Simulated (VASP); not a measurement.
A run of VASP 6.6.1 is set up as follows.

File INCAR:

```
  PREC = Accurate
  ENCUT = 520
  EDIFF = 1E-7
  ISMEAR = 0
  SIGMA = 0.1
  LREAL = F
  LASPH = T
  NELM = 150
  ALGO = Normal
  ISIF = 2
  LWAVE = F
  LCHARG = T
  ISPIN = 2
  MAGMOM = 4 2 0 0 0
  LORBIT = 11
  LMAXMIX = 4
  GGA = PE
  LELF = T
  LVHAR = T
  NBANDS = 28
```

Contents of KPOINTS:

```
regular mesh
0
Gamma
  6 6 4
```

POSCAR

```
MnNiB3
1.0
    3.4943946100      0.0000000000      0.0000000000
   -1.7471973100      3.0262345000      0.0000000000
    0.0000000000      0.0000000000      5.0858670500
Mn Ni B
1 1 3
Direct
    0.0000000000      0.0000000000      0.0000000000
    0.0000000000      0.0000000000      0.5000000000
    0.5000000000      0.0000000000      0.5000000000
    0.0000000000      0.5000000000      0.5000000000
    0.5000000000      0.5000000000      0.5000000000
```

Potentials or basis: VASP PAW PBE potentials, release 64 (Mn_pv, Ni, B).

The run is started by

```sh
$ cat potpaw_PBE.64/Mn_pv/POTCAR potpaw_PBE.64/Ni/POTCAR potpaw_PBE.64/B/POTCAR > POTCAR
$ mpirun -np 1 vasp_std > vasp.out
```

(1) Estimate the net moment.

(2) What does it give for the pressure?

(3) What does it give for the site moments?

Results:

(1) 3.75 μB per cell.

(2) 44.6 GPa.

(3) Mn +3.90; Ni -0.13; B -0.03 μB.

Caveat: the stress differs along the axes, from -7 to 70 GPa.

Run time: the PBE single point behind this (5 atoms in its input) took 55 s (wall time) on one MPI rank of AMD EPYC 9R45 (Zen 5). The host was shared, so the time is rough.
